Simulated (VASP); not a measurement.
# SnS2 (P-3m1) in VASP: single point with PBE

Aim: the single point of SnS2 with PBE.

All numbers are computed with VASP 6.6.1; they aren't measurements. Logs are shortened: lines on timing, memory, paths and dates and some standing lists are left out, and cuts for length are marked.

### Step 1. The cell of the first run

It takes space group P-3m1 (No. 164, trigonal). Conventional cell: a = 3.639 Å, b = 3.639 Å, c = 5.868 Å, α = 90.00°, β = 90.00°, γ = 120.00°. Within 3.4 Å of Sn (site symmetry -3m) lie 6 S at 2.56 Å. S (site symmetry 3m) has 3 Sn at 2.56 Å within 3.4 Å.

### Step 2. Single point, PBE

INCAR

```
SYSTEM = SnS2
PREC = Accurate ; ENCUT = 500
EDIFF = 1E-6 ; ISMEAR = 0
SIGMA = 0.01 ; LREAL = .FALSE.
LASPH = .TRUE. ; NELM = 120
ALGO = Normal ; ISIF = 2
LWAVE = .FALSE. ; LCHARG = .FALSE.
GGA = PE ; NBANDS = 64
GGA_COMPAT = .FALSE.
```

KPOINTS

```
Automatic mesh
0
G
  2 2 3
  0 0 0
```

POSCAR

```
SnS2
1.0
    7.2780041057      0.0000000000      0.0000000000
   -3.6390020528      6.3029364444      0.0000000000
    0.0000000000      0.0000000000      5.8680000000
Sn S
4 8
Direct
    0.0000000000      0.0000000000      0.0000000000
    0.0000000000      0.5000000000      0.0000000000
    0.5000000000      0.0000000000      0.0000000000
    0.5000000000      0.5000000000      0.0000000000
    0.1666666667      0.3333333333      0.2500000000
    0.3333333333      0.1666666667      0.7500000000
    0.1666666667      0.8333333333      0.2500000000
    0.3333333333      0.6666666667      0.7500000000
    0.6666666667      0.3333333333      0.2500000000
    0.8333333333      0.1666666667      0.7500000000
    0.6666666667      0.8333333333      0.2500000000
    0.8333333333      0.6666666667      0.7500000000
```

Potentials or basis: VASP PAW PBE potentials, release 64 (Sn_d, S).

Run with:

```sh
$ cat potpaw_PBE.64/Sn_d/POTCAR potpaw_PBE.64/S/POTCAR > POTCAR
$ mpirun -np 1 vasp_std > vasp.out
```

OUTCAR:

```text
SYSTEM = SnS2
   PREC = Accurate
   ENCUT = 500
   EDIFF = 1E-6
   ISMEAR = 0
   LREAL = .FALSE.
   LASPH = .TRUE.
   NELM = 120
   ISIF = 2
   GGA = PE

 ion  position               nearest neighbor table
   1  0.000  0.000  0.000-   5 2.56  12 2.56  11 2.56   6 2.56   7 2.56  10 2.56   2 3.64   2 3.64
                             3 3.64   3 3.64   4 3.64   4 3.64
   2  0.000  0.500  0.000-   7 2.56  10 2.56   9 2.56   8 2.56   5 2.56  12 2.56   1 3.64   1 3.64
                             4 3.64   4 3.64   3 3.64   3 3.64
   3  0.500  0.000  0.000-   8 2.56   9 2.56   7 2.56  10 2.56   6 2.56  11 2.56   4 3.64   4 3.64
                             1 3.64   1 3.64   2 3.64   2 3.64
   4  0.500  0.500  0.000-   6 2.56  11 2.56   5 2.56  12 2.56   8 2.56   9 2.56   3 3.64   3 3.64
                             2 3.64   2 3.64   1 3.64   1 3.64
   5  0.167  0.333  0.250-   1 2.56   4 2.56   2 2.56
   6  0.333  0.167  0.750-   4 2.56   1 2.56   3 2.56
   7  0.167  0.833  0.250-   2 2.56   3 2.56   1 2.56
   8  0.333  0.667  0.750-   3 2.56   2 2.56   4 2.56
   9  0.667  0.333  0.250-   3 2.56   2 2.56   4 2.56
  10  0.833  0.167  0.750-   2 2.56   3 2.56   1 2.56
  11  0.667  0.833  0.250-   4 2.56   1 2.56   3 2.56
  12  0.833  0.667  0.750-   1 2.56   4 2.56   2 2.56

  LATTYP: Found a hexagonal cell.
 ALAT       =     7.2780041057
 C/A-ratio  =     0.8062650027

  Lattice vectors:

 A1 = (   7.2780041057,   0.0000000000,   0.0000000000)
 A2 = (  -3.6390020528,   6.3029364444,   0.0000000000)
 A3 = (   0.0000000000,   0.0000000000,   5.8680000000)

Analysis of symmetry for initial positions (statically):
=====================================================================
 Subroutine PRICEL returns following result:

  LATTYP: Found a hexagonal cell.
 ALAT       =     3.6390020529
 C/A-ratio  =     1.6125300054

  Lattice vectors:

 A1 = (   3.6390020529,   0.0000000000,   0.0000000000)
 A2 = (  -1.8195010264,   3.1514682222,   0.0000000000)
 A3 = (   0.0000000000,   0.0000000000,   5.8680000000)

   4 primitive cells build up your supercell.

 Routine SETGRP: Setting up the symmetry group for a
 hexagonal supercell.

 Subroutine GETGRP returns: Found 12 space group operations
 (whereof 12 operations were pure point group operations)
 out of a pool of 24 trial point group operations.

The static configuration has the point symmetry D_3d.

Analysis of symmetry for dynamics (positions and initial velocities):
=====================================================================
 Subroutine PRICEL returns following result:

  LATTYP: Found a hexagonal cell.
 ALAT       =     3.6390020529
 C/A-ratio  =     1.6125300054

  Lattice vectors:

 A1 = (   3.6390020529,   0.0000000000,   0.0000000000)
 A2 = (  -1.8195010264,   3.1514682222,   0.0000000000)
 A3 = (   0.0000000000,   0.0000000000,   5.8680000000)

   4 primitive cells build up your supercell.

 Routine SETGRP: Setting up the symmetry group for a
 hexagonal supercell.

 Subroutine GETGRP returns: Found 12 space group operations
 (whereof 12 operations were pure point group operations)
 out of a pool of 24 trial point group operations.

The dynamic configuration has the point symmetry D_3d.

 Subroutine INISYM returns: Found 12 space group operations
 (whereof 12 operations are pure point group operations),
 and found     4 'primitive' translations

----------------------------------------------------------------------------------------

                                     Primitive cell

  volume of cell :      67.2954

  direct lattice vectors                    reciprocal lattice vectors
     3.639002053  0.000000000  0.000000000     0.274800614  0.158656209  0.000000000
    -1.819501026  3.151468222  0.000000000     0.000000000  0.317312417  0.000000000
     0.000000000  0.000000000  5.868000000     0.000000000  0.000000000  0.170415815

  length of vectors
     3.639002053  3.639002053  5.868000000     0.317312417  0.317312417  0.170415815

  position of ions in fractional coordinates (direct lattice)
     0.000000000  0.000000000  0.000000000
     0.333333333  0.666666667  0.250000000
     0.666666667  0.333333333  0.750000000

  ion indices of the primitive-cell ions
   primitive index   ion index
                 1           1
                 2           7
                 3          10

----------------------------------------------------------------------------------------

 KPOINTS: Automatic mesh

Automatic generation of k-mesh.
 Grid dimensions read from file:
 generate k-points for:    2    2    3

 Generating k-lattice:

  Cartesian coordinates                     Fractional coordinates (reciprocal lattice)
     0.068700154  0.039664052  0.000000000     0.500000000  0.000000000  0.000000000
     0.000000000  0.079328104  0.000000000     0.000000000  0.500000000  0.000000000
     0.000000000  0.000000000  0.056805272     0.000000000  0.000000000  0.333333333

  Length of vectors
     0.079328104  0.079328104  0.056805272

  Shift w.r.t. Gamma in fractional coordinates (k-lattice)
     0.000000000  0.000000000  0.000000000

 Subroutine IBZKPT returns following result:
 ===========================================

 Found      4 irreducible k-points:

 Following reciprocal coordinates:
            Coordinates               Weight
  0.000000  0.000000  0.000000      1.000000
  0.500000  0.000000  0.000000      3.000000
  0.000000  0.000000  0.333333      2.000000
  0.500000  0.000000  0.333333      6.000000
   k-points           NKPTS =      4   k-points in BZ     NKDIM =      4   number of bands    NBANDS=     64
   number of dos      NEDOS =    301   number of ions     NIONS =     12
   total plane-waves  NPLWV = 139968
   dimension x,y,z NGX =    54 NGY =   54 NGZ =   48
   dimension x,y,z NGXF=   108 NGYF=  108 NGZF=   96
   ions per type =               4   8
   NGX,Y,Z   is equivalent  to a cutoff of  12.33, 12.33, 13.60 a.u.
   NGXF,Y,Z  is equivalent  to a cutoff of  24.67, 24.67, 27.20 a.u.
 SYSTEM =  SnS2
   PREC   = accura    normal or accurate (medium, high low for compatibility)
   ISTART =      0    job   : 0-new  1-cont  2-samecut
   ICHARG =      2    charge: 1-file 2-atom 10-const
   ISPIN  =      1    spin polarized calculation?
   LNONCOLLINEAR =      F non collinear calculations
   LSORBIT =      F    spin-orbit coupling
   LASPH  =      T    aspherical Exc in radial PAW
   ENCUT  =  500.0 eV  36.75 Ry    6.06 a.u.  13.27 13.27 10.70*2*pi/ulx,y,z
   NELM   =    120;   NELMIN=  2; NELMDL= -5     # of ELM steps
   EDIFF  = 0.1E-05   stopping-criterion for ELM
   LREAL  =      F    real-space projection
   EDIFFG = 0.1E-04   stopping-criterion for IOM
   NSW    =      0    number of steps for IOM
   IBRION =     -1    ionic relax: 0-MD 1-quasi-New 2-CG
   NFREE  =      0    steps in history (QN), initial steepest desc. (CG)
   ISIF   =      2    stress and relaxation
   ISYM   =      2    0-nonsym 1-usesym 2-fastsym
   POTIM  = 0.5000    time-step for ionic-motion
   TEBEG  =    0.0;   TEEND  =   0.0 temperature during run
   PSTRESS=    0.0 pullay stress
   NELECT =     104.0000    total number of electrons
   NUPDOWN=      -1.0000    fix difference up-down
   EMIN   =  10.00;   EMAX   =-10.00  energy-range for DOS
   EFERMI =   0.00;   METHOD = LEGACY
   ISMEAR =     0;   SIGMA  =   0.01  broadening in eV -4-tet -1-fermi 0-gaus
   EFERMI_NEDOS =   21; number of points for ismear=-14 and -15
   IALGO  =     38    algorithm
   IMIX   =      4    mixing-type and parameters
     AMIX     =   0.40;   BMIX     =  1.00
     AMIX_MAG =   1.60;   BMIX_MAG =  1.00
  volume/ion in A,a.u.               =      22.43       151.38
  Fermi-wavevector in a.u.,A,eV,Ry     =   1.192351  2.253217 19.343419  1.421701
  Thomas-Fermi vector in A             =   2.328391
   LORBIT       =      0    0 simple, 1 ext, 2 COOP (PROOUT), +10 PAW based schemes
   GGA     = PE    functional components
   LHFCALC =     F    Hartree Fock is set to
   AEXX    =    0.0000 exact exchange contribution
   IVDW    =     0    specifies the selected vdW correction
   LEPSILON=     F    determine dielectric tensor
   LRPA    =     F    only Hartree local field effects (RPA)
 non-spin polarized calculation
 Gauss-broadening in eV      SIGMA  =   0.01
  energy-cutoff  :      500.00
  volume of cell :      269.18
 maximum number of plane-waves:      6844
 NGX is ok and might be reduce to    54

 number of electron     103.9999969 magnetization

 Free energy of the ion-electron system (eV)
  ---------------------------------------------------
  ext. energy  EPLUGINS =         0.00000000
  ---------------------------------------------------
  free energy    TOTEN  =       -52.24557336 eV

  energy without entropy =      -52.24557336  energy(sigma->0) =      -52.24557336

 E-fermi :   4.8636     XC(G=0):  -9.6519

 val. band max:        4.8145499505   @ k =   0.0000   0.0000   0.0000
 cond. band min:       6.2546153371   @ k =   0.0000   0.0000   0.3333
 fundamental gap:      1.4400653866
 Fermi energy:         4.8636466910

 k-point     1 :       0.0000    0.0000    0.0000
  band No.  band energies     occupation
      1     -16.2346      2.00000
      2     -16.2346      2.00000
      3     -16.2346      2.00000
      4     -16.1514      2.00000
      5     -16.1514      2.00000
      6     -16.1210      2.00000
[... 56 lines left out ...]
     63      10.7559      0.00000
     64      10.7569      0.00000

 k-point     2 :       0.5000    0.0000    0.0000
  band No.  band energies     occupation
      1     -16.2008      2.00000
      2     -16.2008      2.00000
      3     -16.1906      2.00000
      4     -16.1906      2.00000
      5     -16.1466      2.00000
      6     -16.1466      2.00000
[... 56 lines left out ...]
     63      11.3294      0.00000
     64      11.3479      0.00000

 k-point     3 :       0.0000    0.0000    0.3333
  band No.  band energies     occupation
      1     -16.2348      2.00000
      2     -16.2348      2.00000
      3     -16.2348      2.00000
      4     -16.1514      2.00000
      5     -16.1514      2.00000
      6     -16.1211      2.00000
[... 56 lines left out ...]
     63      10.7614      0.00000
     64      10.7614      0.00000

 k-point     4 :       0.5000    0.0000    0.3333
  band No.  band energies     occupation
      1     -16.2010      2.00000
      2     -16.2010      2.00000
      3     -16.1907      2.00000
      4     -16.1907      2.00000
      5     -16.1467      2.00000
      6     -16.1467      2.00000
[... 56 lines left out ...]
     63      11.0857      0.00000
     64      11.0858      0.00000

------------------------ aborting loop because EDIFF is reached ----------------------------------------

  FORCE on cell =-STRESS in cart. coord.  units (eV):
  Direction    XX          YY          ZZ          XY          YZ          ZX
  --------------------------------------------------------------------------------------
  -------------------------------------------------------------------------------------
  Total        8.2505958      8.2505958      6.1047347      0.0000000      0.0000000      0.0000000
  in kB       49.1078097     49.1078097     36.3355757      0.0000000      0.0000000      0.0000000
  external PRESSURE =      44.8503984 kB  Pullay stress =       0.0000000 kB

 VOLUME and BASIS-vectors are now :
 -----------------------------------------------------------------------------
  energy-cutoff  :      500.00
  volume of cell :      269.18
      direct lattice vectors                 reciprocal lattice vectors
     7.278004106  0.000000000  0.000000000     0.137400307  0.079328104  0.000000000
    -3.639002053  6.302936444  0.000000000     0.000000000  0.158656209  0.000000000
     0.000000000  0.000000000  5.868000000     0.000000000  0.000000000  0.170415815

 POSITION                                       TOTAL-FORCE (eV/Angst)
 -----------------------------------------------------------------------------------
      0.00000      0.00000      0.00000         0.000000      0.000000      0.000000
     -1.81950      3.15147      0.00000         0.000000      0.000000      0.000000
      3.63900      0.00000      0.00000         0.000000      0.000000      0.000000
      1.81950      3.15147      0.00000         0.000000      0.000000      0.000000
      0.00000      2.10098      1.46700        -0.000000     -0.000000      0.187279
      1.81950      1.05049      4.40100        -0.000000     -0.000000     -0.187279
     -1.81950      5.25245      1.46700        -0.000000      0.000000      0.187279
     -0.00000      4.20196      4.40100         0.000000      0.000000     -0.187279
      3.63900      2.10098      1.46700        -0.000000      0.000000      0.187279
      5.45850      1.05049      4.40100         0.000000     -0.000000     -0.187279
      1.81950      5.25245      1.46700        -0.000000      0.000000      0.187279
      3.63900      4.20196      4.40100         0.000000      0.000000     -0.187279
 -----------------------------------------------------------------------------------
    total drift:                                0.000000     -0.000000      0.000000

  FREE ENERGIE OF THE ION-ELECTRON SYSTEM (eV)
  ---------------------------------------------------
  free  energy   TOTEN  =       -52.2455733645 eV

  energy  without entropy=      -52.2455733645  energy(sigma->0) =      -52.24557336
```

Wall time 1.7 min (1 thread of Intel Xeon Platinum 8259CL at 2.50GHz (Skylake/Cascade Lake), shared host); peak memory 0.37 GiB.

Results:

```yaml
Free_energy: -52.2456 eV
Pressure: 4.5 GPa
Largest_force: 0.187 eV/Å
Band_gap_on_the_k_mesh: 1.44 eV
```

Forces on the atoms (eV/Å):
```
Sn   0.000  0.000  0.000
Sn   0.000  0.000  0.000
Sn   0.000  0.000  0.000
Sn   0.000  0.000  0.000
S    0.000  0.000  0.187
S    0.000  0.000 -0.187
S    0.000  0.000  0.187
S    0.000  0.000 -0.187
S    0.000  0.000  0.187
S    0.000  0.000 -0.187
S    0.000  0.000  0.187
S    0.000  0.000 -0.187
```

Stress tensor (GPa, compression positive):
```
4.91 0.00 0.00
0.00 4.91 0.00
0.00 0.00 3.63
```

Caveat: the k points lie up to 0.50 Å⁻¹ apart; spin-orbit coupling is left out, which moves the levels of the heavy elements; this functional lacks dispersion, which binds layers or chains, so the pressure and a relaxed spacing across them are unreliable.
